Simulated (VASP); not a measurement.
# Si3N4 (P31c) in VASP: further runs, part 3 of 4

VASP 6.6.1.

### Step 4. Electric field gradients, PBE

INCAR

```
ALGO = Normal ; EDIFF = 1E-8
ENCUT = 520 ; GGA = PE
ISIF = 2 ; ISMEAR = -1
LASPH = True ; LCHARG = False
LEFG = True ; LREAL = Auto
LWAVE = False ; NBANDS = 84
NELM = 100 ; PREC = Accurate
SIGMA = 0.02
```

KPOINTS

```
k-points
0
Gamma
  4 4 4
```

POSCAR

```
Si3N4
1.0
    7.7809000000      0.0000000000      0.0000000000
   -3.8904500000      6.7384570643      0.0000000000
    0.0000000000      0.0000000000      5.6407000000
Si N
12 16
Direct
    0.0808000000      0.5182000000      0.6898000000
    0.4818000000      0.5626000000      0.6898000000
    0.4374000000      0.9192000000      0.6898000000
    0.5182000000      0.0808000000      0.1898000000
    0.5626000000      0.4818000000      0.1898000000
    0.9192000000      0.4374000000      0.1898000000
    0.2506000000      0.1688000000      0.4741000000
    0.8312000000      0.0818000000      0.4741000000
    0.9182000000      0.7494000000      0.4741000000
    0.1688000000      0.2506000000      0.9741000000
    0.0818000000      0.8312000000      0.9741000000
    0.7494000000      0.9182000000      0.9741000000
    0.0000000000      0.0000000000      0.5000000000
    0.0000000000      0.0000000000      0.0000000000
    0.3333333333      0.6666666667      0.6368000000
    0.6666666667      0.3333333333      0.1368000000
    0.6570000000      0.6142000000      0.4674000000
    0.3858000000      0.0428000000      0.4674000000
    0.9572000000      0.3430000000      0.4674000000
    0.6142000000      0.6570000000      0.9674000000
    0.0428000000      0.3858000000      0.9674000000
    0.3430000000      0.9572000000      0.9674000000
    0.3102000000      0.3160000000      0.7279000000
    0.6840000000      0.9942000000      0.7279000000
    0.0058000000      0.6898000000      0.7279000000
    0.3160000000      0.3102000000      0.2279000000
    0.9942000000      0.6840000000      0.2279000000
    0.6898000000      0.0058000000      0.2279000000
```

Potentials or basis: VASP PAW PBE potentials, release 64 (Si, N).

The run is started by

```sh
$ cat potpaw_PBE.64/Si/POTCAR potpaw_PBE.64/N/POTCAR > POTCAR
$ mpirun -np 1 vasp_std > vasp.out
```

OUTCAR:

```text
EDIFF = 1E-8
   ENCUT = 520
   GGA = PE
   ISIF = 2
   ISMEAR = -1
   LASPH = True
   LREAL = Auto
   NELM = 100
   PREC = Accurate

 ion  position               nearest neighbor table
   1  0.081  0.518  0.690-  25 1.72  15 1.74  19 1.75  21 1.82  11 2.91   9 2.93   3 2.96   2 2.96
                            10 2.97   6 3.02   6 3.02
   2  0.482  0.563  0.690-  23 1.72  15 1.74  17 1.75  20 1.82  10 2.91   7 2.93   3 2.96   1 2.96
                            12 2.97   5 3.02   5 3.02
   3  0.437  0.919  0.690-  24 1.72  15 1.74  18 1.75  22 1.82  12 2.91   8 2.93   1 2.96   2 2.96
                            11 2.97   4 3.02   4 3.02
   4  0.518  0.081  0.190-  28 1.72  16 1.74  22 1.75  18 1.82   8 2.91  12 2.93   5 2.96   6 2.96
                             7 2.97   3 3.02   3 3.02
   5  0.563  0.482  0.190-  26 1.72  16 1.74  20 1.75  17 1.82   7 2.91  10 2.93   4 2.96   6 2.96
                             9 2.97   2 3.02   2 3.02
   6  0.919  0.437  0.190-  27 1.72  16 1.74  21 1.75  19 1.82   9 2.91  11 2.93   4 2.96   5 2.96
                             8 2.97   1 3.02   1 3.02
   7  0.251  0.169  0.474-  26 1.68  13 1.73  23 1.75  18 1.76   5 2.91   2 2.93   4 2.97   9 2.98
                             8 2.98  10 3.03  10 3.03
   8  0.831  0.082  0.474-  28 1.68  13 1.73  24 1.75  19 1.76   4 2.91   3 2.93   6 2.97   9 2.98
                             7 2.98  12 3.03  12 3.03
   9  0.918  0.749  0.474-  27 1.68  13 1.73  25 1.75  17 1.76   6 2.91   1 2.93   5 2.97   7 2.98
[... 9 lines left out ...]
  15  0.333  0.667  0.637-   3 1.74   1 1.74   2 1.74
  16  0.667  0.333  0.137-   6 1.74   4 1.74   5 1.74
  17  0.657  0.614  0.467-   2 1.75   9 1.76   5 1.82
  18  0.386  0.043  0.467-   3 1.75   7 1.76   4 1.82
[... 8 lines left out ...]
  27  0.994  0.684  0.228-   9 1.68   6 1.72  11 1.75
  28  0.690  0.006  0.228-   8 1.68   4 1.72  12 1.75

  LATTYP: Found a hexagonal cell.
 ALAT       =     7.7809000000
 C/A-ratio  =     0.7249418448

  Lattice vectors:

 A1 = (   7.7809000000,   0.0000000000,   0.0000000000)
 A2 = (  -3.8904500000,   6.7384570643,   0.0000000000)
 A3 = (   0.0000000000,   0.0000000000,   5.6407000000)

Analysis of symmetry for initial positions (statically):
=====================================================================
 Subroutine PRICEL returns:
 Original cell was already a primitive cell.

 Routine SETGRP: Setting up the symmetry group for a
 hexagonal supercell.

 Subroutine GETGRP returns: Found  6 space group operations
 (whereof  3 operations were pure point group operations)
 out of a pool of 24 trial point group operations.

The static configuration has the point symmetry C_3 .
 The point group associated with its full space group is C_3v.

Analysis of symmetry for dynamics (positions and initial velocities):
=====================================================================
 Subroutine PRICEL returns:
 Original cell was already a primitive cell.

 Routine SETGRP: Setting up the symmetry group for a
 hexagonal supercell.

 Subroutine GETGRP returns: Found  6 space group operations
 (whereof  3 operations were pure point group operations)
 out of a pool of 24 trial point group operations.

The dynamic configuration has the point symmetry C_3 .
 The point group associated with its full space group is C_3v.

 Subroutine INISYM returns: Found  6 space group operations
 (whereof  3 operations are pure point group operations),
[... 177 lines left out ...]
  ---------------------------------------------------
  ext. energy  EPLUGINS =         0.00000000
  ---------------------------------------------------
  free energy    TOTEN  =      -228.23793849 eV

  energy without entropy =     -228.23793849  energy(sigma->0) =     -228.23793849

 E-fermi :   6.7507     XC(G=0): -10.7251

 val. band max:        6.2720201309   @ k =   0.5000   0.0000   0.0000
 cond. band min:      11.1200849884   @ k =   0.0000   0.0000   0.0000
 fundamental gap:      4.8480648574
 Fermi energy:         6.7507157200

 k-point     1 :       0.0000    0.0000    0.0000
  band No.  band energies     occupation
      1     -11.7230      2.00000
      2     -10.3401      2.00000
      3     -10.3401      2.00000
      4      -9.6662      2.00000
      5      -9.5831      2.00000
      6      -9.3741      2.00000
[... 1016 lines left out ...]
     75      13.3516      0.00000
     76      13.5185      0.00000
 [bands above 76 left out]

------------------------ aborting loop because EDIFF is reached ----------------------------------------

  FORCE on cell =-STRESS in cart. coord.  units (eV):
  Direction    XX          YY          ZZ          XY          YZ          ZX
  --------------------------------------------------------------------------------------
  -------------------------------------------------------------------------------------
  Total        6.8654580      6.8654580      5.5939590      0.0000000      0.0000000      0.0000000
  in kB       37.1926217     37.1926217     30.3044606      0.0000000      0.0000000      0.0000000
  external PRESSURE =      34.8965680 kB  Pullay stress =       0.0000000 kB

 VOLUME and BASIS-vectors are now :
 -----------------------------------------------------------------------------
  energy-cutoff  :      520.00
  volume of cell :      295.75
      direct lattice vectors                 reciprocal lattice vectors
     7.780900000  0.000000000  0.000000000     0.128519837  0.074200963  0.000000000
    -3.890450000  6.738457064  0.000000000     0.000000000  0.148401925  0.000000000
     0.000000000  0.000000000  5.640700000     0.000000000  0.000000000  0.177282961

 POSITION                                       TOTAL-FORCE (eV/Angst)
 -----------------------------------------------------------------------------------
     -1.38733      3.49187      3.89095         0.940319     -1.513959      0.588456
      1.56007      3.79106      3.89095         0.840968      1.571319      0.588456
     -0.17274      6.19399      3.89095        -1.781286     -0.057360      0.588456
      3.71771      0.54447      1.07060        -1.781286      0.057360      0.588456
      2.50312      3.24659      1.07060         0.940319      1.513959      0.588456
      5.45052      2.94740      1.07060         0.840968     -1.571319      0.588456
[... 20 lines left out ...]
      5.07470      4.60910      1.28552         0.713201      0.067852     -0.969819
      5.34470      0.03908      1.28552        -0.297839     -0.651576     -0.969819
 -----------------------------------------------------------------------------------
    total drift:                               -0.000001     -0.000002      0.015155

  FREE ENERGIE OF THE ION-ELECTRON SYSTEM (eV)
  ---------------------------------------------------
  free  energy   TOTEN  =      -228.2379384854 eV

  energy  without entropy=     -228.2379384854  energy(sigma->0) =     -228.23793849

 Electric field gradients (V/A^2)
---------------------------------------------------------------------
 ion       V_xx      V_yy      V_zz      V_xy      V_xz      V_yz
---------------------------------------------------------------------
   1      -1.922   -12.293    14.215    -5.472     4.478   -12.815
   2     -14.439     0.224    14.215    -1.755     8.859    10.286
   3      -4.961    -9.254    14.215     7.227   -13.337     2.529
   4      -4.961    -9.254    14.215    -7.227   -13.337    -2.529
   5      -1.922   -12.293    14.215     5.472     4.478    12.815
   6     -14.439     0.224    14.215     1.755     8.859   -10.286
[... 20 lines left out ...]
  27     -28.306    11.861    16.445   -16.602   -19.932    -6.694
  28      16.197   -32.642    16.445    -9.093     4.169    20.608
---------------------------------------------------------------------

 Electric field gradients after diagonalization (V/A^2)
 (convention: |V_zz| > |V_xx| > |V_yy|)
----------------------------------------------------------------------
 ion       V_xx      V_yy      V_zz     asymmetry (V_yy - V_xx)/ V_zz
----------------------------------------------------------------------
   1     -18.229    -2.863    21.091       0.729
   2     -18.229    -2.863    21.091       0.729
   3     -18.229    -2.863    21.091       0.729
   4     -18.229    -2.863    21.091       0.729
   5     -18.229    -2.863    21.091       0.729
   6     -18.229    -2.863    21.091       0.729
[... 20 lines left out ...]
  27      24.053    17.806   -41.859       0.149
  28      24.052    17.807   -41.859       0.149
----------------------------------------------------------------------

           NMR quadrupolar parameters

 Cq : quadrupolar parameter    Cq=e*Q*V_zz/h
 eta: asymmetry parameters     (V_yy - V_xx)/ V_zz
 Q  : nuclear electric quadrupole moment in mb (millibarn)
----------------------------------------------------------------------
 ion       Cq(MHz)       eta       Q (mb)
----------------------------------------------------------------------
   1       0.051       0.729       1.000
   2       0.051       0.729       1.000
   3       0.051       0.729       1.000
   4       0.051       0.729       1.000
   5       0.051       0.729       1.000
   6       0.051       0.729       1.000
[... 20 lines left out ...]
  27      -0.101       0.149       1.000
  28      -0.101       0.149       1.000
----------------------------------------------------------------------
```

Wall time 9.8 min (1 thread of AMD EPYC 9R45 (Zen 5), shared host); peak memory 0.45 GiB.

Results:

```yaml
Free_energy: -228.2379 eV
Pressure: 3.5 GPa
Largest_force: 1.954 eV/Å
Band_gap_on_the_k_mesh: 4.85 eV, indirect (least direct gap 4.89 eV)
```

Forces in eV/Å, atoms in the order of the input:
```
Si   0.940 -1.514  0.588
Si   0.841  1.571  0.588
Si  -1.781 -0.057  0.588
Si  -1.781  0.057  0.588
Si   0.940  1.514  0.588
Si   0.841 -1.571  0.588
Si   0.694 -1.081  1.472
Si   0.589  1.142  1.472
Si  -1.283 -0.061  1.472
Si  -1.283  0.061  1.472
Si   0.694  1.081  1.472
Si   0.589 -1.142  1.472
N    0.000  0.000 -0.786
N    0.000  0.000 -0.786
N    0.000  0.000 -0.061
N    0.000  0.000 -0.061
N   -0.119 -0.793 -0.808
N    0.746  0.294 -0.808
N   -0.627  0.499 -0.808
N   -0.627 -0.499 -0.808
N   -0.119  0.793 -0.808
N    0.746 -0.294 -0.808
N    0.713 -0.068 -0.970
N   -0.298  0.652 -0.970
N   -0.415 -0.584 -0.970
N   -0.415  0.584 -0.970
N    0.713  0.068 -0.970
N   -0.298 -0.652 -0.970
```

Stress tensor (GPa, compression positive):
```
3.72 0.00 0.00
0.00 3.72 0.00
0.00 0.00 3.03
```

Levels at points of the mesh, in eV from the valence-band top:
```csv
k point,band 61,band 62,band 63,band 64,band 65,band 66,band 67,band 68
"(0.00, 0.00, 0.00)",-0.70,-0.58,-0.26,-0.04,4.85,4.85,5.04,5.31
"(0.50, 0.00, 0.00)",-0.73,-0.70,-0.38,0.00,5.14,5.19,5.24,5.64
"(0.00, 0.00, 0.50)",-0.81,-0.81,-0.31,-0.31,6.10,6.10,6.10,6.10
"(0.50, 0.00, 0.50)",-0.88,-0.88,-0.37,-0.37,5.42,5.42,5.67,5.67
```

Electric field gradients, principal values (V/Å²):
| atom | least | middle | greatest (by size) |
| --- | --- | --- | --- |
| 1 Si | -2.863 | -18.229 | 21.091 |
| 2 Si | -2.863 | -18.229 | 21.091 |
| 3 Si | -2.863 | -18.229 | 21.091 |
| 4 Si | -2.863 | -18.229 | 21.091 |
| 5 Si | -2.863 | -18.229 | 21.091 |
| 6 Si | -2.863 | -18.229 | 21.091 |
| 7 Si | 6.994 | 11.698 | -18.691 |
| 8 Si | 6.994 | 11.698 | -18.691 |
| 9 Si | 6.994 | 11.698 | -18.691 |
| 10 Si | 6.994 | 11.698 | -18.691 |
| 11 Si | 6.994 | 11.698 | -18.691 |
| 12 Si | 6.994 | 11.698 | -18.691 |
| 13 N | 24.468 | 24.469 | -48.937 |
| 14 N | 24.468 | 24.469 | -48.937 |
| 15 N | 17.233 | 17.234 | -34.467 |
| 16 N | 17.233 | 17.234 | -34.467 |
| 17 N | 20.618 | 25.569 | -46.187 |
| 18 N | 20.618 | 25.570 | -46.188 |
| 19 N | 20.618 | 25.569 | -46.187 |
| 20 N | 20.618 | 25.569 | -46.187 |
| 21 N | 20.618 | 25.570 | -46.188 |
| 22 N | 20.618 | 25.569 | -46.187 |
| 23 N | 17.806 | 24.053 | -41.858 |
| 24 N | 17.806 | 24.053 | -41.859 |
| 25 N | 17.807 | 24.052 | -41.859 |
| 26 N | 17.806 | 24.053 | -41.858 |
| 27 N | 17.806 | 24.053 | -41.859 |
| 28 N | 17.807 | 24.052 | -41.859 |

Caveat: without QUAD_EFG the Cq values of the log hold for a quadrupole moment of 1 mb, not for the nuclei; forces of over 1 eV/Å act on the atoms, so gaps and moduli don't describe the material at rest. As with any semilocal functional, this PBE gap is likely too small.

[end of part 3 of 4]
